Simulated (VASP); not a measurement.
# DyMgF (P4/mmm) in VASP: relaxation of cell and atoms with PBE

Aim: the relaxation of cell and atoms of DyMgF with PBE.

All numbers are computed with VASP 6.6.1; they aren't measurements. Logs are shortened: lines on timing, memory, paths and dates and some standing lists are left out, and cuts for length are marked.

**1. The cell of the first run**

Symmetry: P4/mmm, No. 123, tetragonal system. Conventional cell: a = 3.255 Å, b = 3.255 Å, c = 4.572 Å, α = 90.00°, β = 90.00°, γ = 90.00°. Within 3.0 Å of Dy (site symmetry 4/mmm) lie 2 Mg at 2.29 Å and 4 F at 2.30 Å. Mg (site symmetry 4/mmm) has 2 Dy at 2.29 Å within 3.0 Å. Within 3.0 Å of F (site symmetry 4/mmm) lie 4 Dy at 2.30 Å.

The cell was generated, and may not be a known phase.

**2. Relaxation of cell and atoms, PBE**

Contents of INCAR:

```
SYSTEM = DyMgF
PREC = Accurate
ENCUT = 600
EDIFF = 1E-7
ISMEAR = 0
SIGMA = 0.2
LREAL = .False.
LASPH = .True.
NELM = 200
ALGO = Normal
ISIF = 3
LWAVE = .False.
LCHARG = .False.
GGA = PE
IBRION = 2
NSW = 36
EDIFFG = -0.08
GGA_COMPAT = .False.
NELMIN = 4
LMAXMIX = 6
```

Contents of KPOINTS:

```
Automatic mesh
0
Gamma
  6 6 4
  0 0 0
```

Contents of POSCAR:

```
DyMgF
1.0
    3.2545883700      0.0000000000      0.0000000000
    0.0000000000      3.2545883700      0.0000000000
    0.0000000000      0.0000000000      4.5717187600
Dy Mg F
1 1 1
Direct
    0.5000000000      0.5000000000      0.0000000000
    0.5000000000      0.5000000000      0.5000000000
    0.0000000000      0.0000000000      0.0000000000
```

Potentials or basis: VASP PAW PBE potentials, release 64 (Dy_3, Mg, F), 4f in core.

Command:

```console
> cat potpaw_PBE.64/Dy_3/POTCAR potpaw_PBE.64/Mg/POTCAR potpaw_PBE.64/F/POTCAR > POTCAR
> mpirun -np 1 vasp_std > vasp.out
```

OUTCAR:

```text
SYSTEM = DyMgF
   PREC = Accurate
   ENCUT = 600
   EDIFF = 1E-7
   ISMEAR = 0
   LREAL = .False.
   LASPH = .True.
   NELM = 200
   ISIF = 3
   GGA = PE
   IBRION = 2
   NSW = 36
   EDIFFG = -0.08
   NELMIN = 4

 ion  position               nearest neighbor table
   1  0.500  0.500  0.000-   2 2.29   2 2.29   3 2.30   3 2.30   3 2.30   3 2.30
   2  0.500  0.500  0.500-   1 2.29   1 2.29
   3  0.000  0.000  0.000-   1 2.30   1 2.30   1 2.30   1 2.30

  LATTYP: Found a simple tetragonal cell.
 ALAT       =     3.2545883700
 C/A-ratio  =     1.4046995319

  Lattice vectors:

 A1 = (   3.2545883700,   0.0000000000,   0.0000000000)
 A2 = (   0.0000000000,   3.2545883700,   0.0000000000)
 A3 = (   0.0000000000,   0.0000000000,   4.5717187600)

Analysis of symmetry for initial positions (statically):
=====================================================================
 Subroutine PRICEL returns:
 Original cell was already a primitive cell.

 Routine SETGRP: Setting up the symmetry group for a
 simple tetragonal supercell.

 Subroutine GETGRP returns: Found 16 space group operations
 (whereof 16 operations were pure point group operations)
 out of a pool of 16 trial point group operations.

The static configuration has the point symmetry D_4h.

Analysis of symmetry for dynamics (positions and initial velocities):
=====================================================================
 Subroutine PRICEL returns:
 Original cell was already a primitive cell.

 Routine SETGRP: Setting up the symmetry group for a
 simple tetragonal supercell.

 Subroutine GETGRP returns: Found 16 space group operations
 (whereof 16 operations were pure point group operations)
 out of a pool of 16 trial point group operations.

The dynamic configuration has the point symmetry D_4h.

 Subroutine INISYM returns: Found 16 space group operations
 (whereof 16 operations are pure point group operations),
 and found     1 'primitive' translations

----------------------------------------------------------------------------------------

                                     Primitive cell

  volume of cell :      48.4252

  direct lattice vectors                    reciprocal lattice vectors
     3.254588370  0.000000000  0.000000000     0.307258518  0.000000000  0.000000000
     0.000000000  3.254588370  0.000000000     0.000000000  0.307258518  0.000000000
     0.000000000  0.000000000  4.571718760     0.000000000  0.000000000  0.218736115

  length of vectors
     3.254588370  3.254588370  4.571718760     0.307258518  0.307258518  0.218736115

  position of ions in fractional coordinates (direct lattice)
     0.500000000  0.500000000  0.000000000
     0.500000000  0.500000000  0.500000000
     0.000000000  0.000000000  0.000000000

  ion indices of the primitive-cell ions
   primitive index   ion index
                 1           1
                 2           2
                 3           3

----------------------------------------------------------------------------------------

 KPOINTS: Automatic mesh

Automatic generation of k-mesh.
 Grid dimensions read from file:
 generate k-points for:    6    6    4

 Generating k-lattice:

  Cartesian coordinates                     Fractional coordinates (reciprocal lattice)
     0.051209753  0.000000000  0.000000000     0.166666667  0.000000000  0.000000000
     0.000000000  0.051209753  0.000000000     0.000000000  0.166666667  0.000000000
     0.000000000  0.000000000  0.054684029     0.000000000  0.000000000  0.250000000

  Length of vectors
     0.051209753  0.051209753  0.054684029

  Shift w.r.t. Gamma in fractional coordinates (k-lattice)
     0.000000000  0.000000000  0.000000000

 Subroutine IBZKPT returns following result:
 ===========================================

 Found     30 irreducible k-points:

 Following reciprocal coordinates:
            Coordinates               Weight
  0.000000  0.000000  0.000000      1.000000
  0.166667  0.000000  0.000000      4.000000
  0.333333  0.000000  0.000000      4.000000
  0.500000  0.000000  0.000000      2.000000
  0.166667  0.166667  0.000000      4.000000
  0.333333  0.166667  0.000000      8.000000
[... 16 lines left out ...]
  0.333333  0.000000  0.500000      4.000000
  0.500000  0.000000  0.500000      2.000000
 [... further k-points ...]
   k-points           NKPTS =     30   k-points in BZ     NKDIM =     30   number of bands    NBANDS=     13
   number of dos      NEDOS =    301   number of ions     NIONS =      3
   total plane-waves  NPLWV =  31360
   dimension x,y,z NGX =    28 NGY =   28 NGZ =   40
   dimension x,y,z NGXF=    56 NGYF=   56 NGZF=   80
   ions per type =               1   1   1
   NGX,Y,Z   is equivalent  to a cutoff of  14.30, 14.30, 14.55 a.u.
   NGXF,Y,Z  is equivalent  to a cutoff of  28.61, 28.61, 29.09 a.u.
 SYSTEM =  DyMgF
   PREC   = accura    normal or accurate (medium, high low for compatibility)
   ISTART =      0    job   : 0-new  1-cont  2-samecut
   ICHARG =      2    charge: 1-file 2-atom 10-const
   ISPIN  =      1    spin polarized calculation?
   LNONCOLLINEAR =      F non collinear calculations
   LSORBIT =      F    spin-orbit coupling
   LASPH  =      T    aspherical Exc in radial PAW
   ENCUT  =  600.0 eV  44.10 Ry    6.64 a.u.   6.50  6.50  9.13*2*pi/ulx,y,z
   NELM   =    200;   NELMIN=  4; NELMDL= -5     # of ELM steps
   EDIFF  = 0.1E-06   stopping-criterion for ELM
   LREAL  =      F    real-space projection
   EDIFFG = -.8E-01   stopping-criterion for IOM
   NSW    =     36    number of steps for IOM
   IBRION =      2    ionic relax: 0-MD 1-quasi-New 2-CG
   NFREE  =      1    steps in history (QN), initial steepest desc. (CG)
   ISIF   =      3    stress and relaxation
   ISYM   =      2    0-nonsym 1-usesym 2-fastsym
   POTIM  = 0.5000    time-step for ionic-motion
   TEBEG  =    0.0;   TEEND  =   0.0 temperature during run
   PSTRESS=    0.0 pullay stress
   NELECT =      18.0000    total number of electrons
   NUPDOWN=      -1.0000    fix difference up-down
   EMIN   =  10.00;   EMAX   =-10.00  energy-range for DOS
   EFERMI =   0.00;   METHOD = LEGACY
   ISMEAR =     0;   SIGMA  =   0.20  broadening in eV -4-tet -1-fermi 0-gaus
   EFERMI_NEDOS =   21; number of points for ismear=-14 and -15
   IALGO  =     38    algorithm
   IMIX   =      4    mixing-type and parameters
     AMIX     =   0.40;   BMIX     =  1.00
     AMIX_MAG =   1.60;   BMIX_MAG =  1.00
  volume/ion in A,a.u.               =      16.14       108.93
  Fermi-wavevector in a.u.,A,eV,Ry     =   1.177087  2.224371 18.851322  1.385533
  Thomas-Fermi vector in A             =   2.313439
   LORBIT       =      0    0 simple, 1 ext, 2 COOP (PROOUT), +10 PAW based schemes
   GGA     = PE    functional components
   LHFCALC =     F    Hartree Fock is set to
   AEXX    =    0.0000 exact exchange contribution
   IVDW    =     0    specifies the selected vdW correction
   LEPSILON=     F    determine dielectric tensor
   LRPA    =     F    only Hartree local field effects (RPA)
 conjugate gradient relaxation of ions
 non-spin polarized calculation
 Gauss-broadening in eV      SIGMA  =   0.20
  energy-cutoff  :      600.00
  volume of cell :       48.43
 maximum number of plane-waves:      1658
 NGX is ok and might be reduce to    28

--------------------------------------- Ionic step        1  -------------------------------------------

 number of electron      18.0000004 magnetization

 Free energy of the ion-electron system (eV)
  ---------------------------------------------------
  ext. energy  EPLUGINS =         0.00000000
  ---------------------------------------------------
  free energy    TOTEN  =        -7.81340759 eV

  energy without entropy =       -7.77130426  energy(sigma->0) =       -7.79235592

 E-fermi :   4.9168     XC(G=0): -10.3968

 val. band max:        4.8878952245   @ k =   0.5000   0.5000   0.2500
 cond. band min:       4.9395700569   @ k =   0.5000   0.3333   0.0000
 fundamental gap:      0.0516748324
 Fermi energy:         4.9168338390

 k-point     1 :       0.0000    0.0000    0.0000
  band No.  band energies     occupation
      1     -21.8675      2.00000
      2     -19.5418      2.00000
      3     -18.7077      2.00000
      4     -18.7077      2.00000
      5      -2.9350      2.00000
      6      -2.9350      2.00000
      7      -2.8467      2.00000
      8      -0.5901      2.00000
      9       3.4606      2.00000
     10       6.3472      0.00000
     11       7.5318      0.00000
     12       7.5318      0.00000
     13       8.8355      0.00000

 k-point     2 :       0.1667    0.0000    0.0000
  band No.  band energies     occupation
      1     -22.1406      2.00000
      2     -19.5148      2.00000
      3     -18.6642      2.00000
      4     -18.4908      2.00000
      5      -3.4641      2.00000
      6      -3.2784      2.00000
      7      -2.9248      2.00000
      8      -0.1539      2.00000
      9       4.1900      2.00000
     10       6.6401      0.00000
     11       6.8046      0.00000
[... 450 lines left out ...]
 POSITION                                       TOTAL-FORCE (eV/Angst)
 -----------------------------------------------------------------------------------
      1.66172      1.66172      0.00000         0.000000      0.000000      0.000000
      1.66172      1.66172      3.03945         0.000000      0.000000      0.000000
      0.00000      0.00000      0.00000         0.000000      0.000000      0.000000
 -----------------------------------------------------------------------------------
    total drift:                                0.000000      0.000000     -0.000000

  FREE ENERGIE OF THE ION-ELECTRON SYSTEM (eV)
  ---------------------------------------------------
  free  energy   TOTEN  =       -11.5180240328 eV

  energy  without entropy=      -11.4839263828  energy(sigma->0) =      -11.50097521

--------------------------------------- Ionic step        4  -------------------------------------------

 number of electron      18.0000025 magnetization

 Free energy of the ion-electron system (eV)
  ---------------------------------------------------
  ext. energy  EPLUGINS =         0.00000000
  ---------------------------------------------------
  free energy    TOTEN  =       -11.53249141 eV

  energy without entropy =      -11.50018488  energy(sigma->0) =      -11.51633814

 E-fermi :   2.8850     XC(G=0):  -8.9549

 val. band max:        2.8771031777   @ k =   0.5000   0.5000   0.0000
 cond. band min:       2.9990249733   @ k =   0.3333   0.3333   0.5000
 fundamental gap:      0.1219217956
 Fermi energy:         2.8850056961

 k-point     1 :       0.0000    0.0000    0.0000
  band No.  band energies     occupation
      1     -23.9663      2.00000
      2     -21.4504      2.00000
      3     -21.3458      2.00000
      4     -21.3458      2.00000
      5      -5.1908      2.00000
      6      -5.1908      2.00000
      7      -4.9341      2.00000
      8      -1.9520      2.00000
      9       1.4525      2.00000
     10       3.0294      0.30731
     11       3.8883      0.00000
     12       5.3553      0.00000
     13       6.0076      0.00000

 k-point     2 :       0.1667    0.0000    0.0000
  band No.  band energies     occupation
      1     -24.2134      2.00000
      2     -21.4299      2.00000
      3     -21.3134      2.00000
      4     -21.1464      2.00000
      5      -5.6387      2.00000
      6      -5.4794      2.00000
      7      -4.9796      2.00000
      8      -1.5611      2.00000
      9       2.1539      2.00000
     10       3.1692      0.04445
     11       4.7343      0.00000
[... 376 lines left out ...]
 POSITION                                       TOTAL-FORCE (eV/Angst)
 -----------------------------------------------------------------------------------
      1.66448      1.66448      0.00000         0.000000      0.000000      0.000000
      1.66448      1.66448      3.09973         0.000000      0.000000      0.000000
      0.00000      0.00000      0.00000         0.000000      0.000000      0.000000
 -----------------------------------------------------------------------------------
    total drift:                                0.000000      0.000000     -0.000000

  FREE ENERGIE OF THE ION-ELECTRON SYSTEM (eV)
  ---------------------------------------------------
  free  energy   TOTEN  =       -11.5324914092 eV

  energy  without entropy=      -11.5001848752  energy(sigma->0) =      -11.51633814

 reached required accuracy - stopping structural energy minimisation
```

It took 1.8 min on 1 thread of AMD EPYC 7R13 (Zen 3), shared host; peak memory 0.18 GiB.

What came out:

- Free energy: -11.5325 eV
- Relaxed volume: 22.90 Å³/atom
- Relaxed cell: a = 3.329 Å, b = 3.329 Å, c = 6.199 Å, α = 90.00°, β = 90.00°, γ = 90.00°
- Space group after relaxing (to 0.1 Å): P4/mmm (No. 123)
- Energy gained by relaxing: 1239.7 meV/atom
- Ionic steps: 4
- Pressure after relaxing: -0.3 GPa
- Band gap on the k mesh: zero (bands 9 and 10 overlap by 1.92 eV)

Stress tensor (GPa, compression positive):
```
-0.53  0.00  0.00
 0.00 -0.53  0.00
 0.00  0.00  0.00
```

Step by step:
| step | energy change (eV) | largest force (eV/Å) | pressure (GPa) | volume (Å³) |
| --- | --- | --- | --- | --- |
| 1 | 0.0000 | 0.0000 | 32.72 | 48.43 |
| 2 | -3.6252 | 0.0000 | -3.76 | 72.69 |
| 3 | -3.7046 | 0.0000 | 1.12 | 67.14 |
| 4 | -3.7191 | 0.0000 | -0.35 | 68.70 |

Final structure:
```yaml
crystal:
  lattice:
    - [3.32895, 0.00000, 0.00000]
    - [0.00000, 3.32895, 0.00000]
    - [0.00000, 0.00000, 6.19946]
  atoms:
    - { symbol: Dy, position: [0.50000, 0.50000, 0.00000] }
    - { symbol: Mg, position: [0.50000, 0.50000, 0.50000] }
    - { symbol: F, position: [0.00000, 0.00000, 0.00000] }
```

Caveat: the volume moved by over 15 % at a fixed basis, so the end points are rough; spin-orbit coupling is left out, which moves the levels of the heavy elements; the 4f electrons are frozen in the core, so they carry no moment and show no levels; the run has no spin polarisation. With open d or f shells a metallic result of PBE can be an artefact of self-interaction; +U or a hybrid may open a gap.

The gap in the log of VASP goes by the Fermi energy; the results here count the filled bands.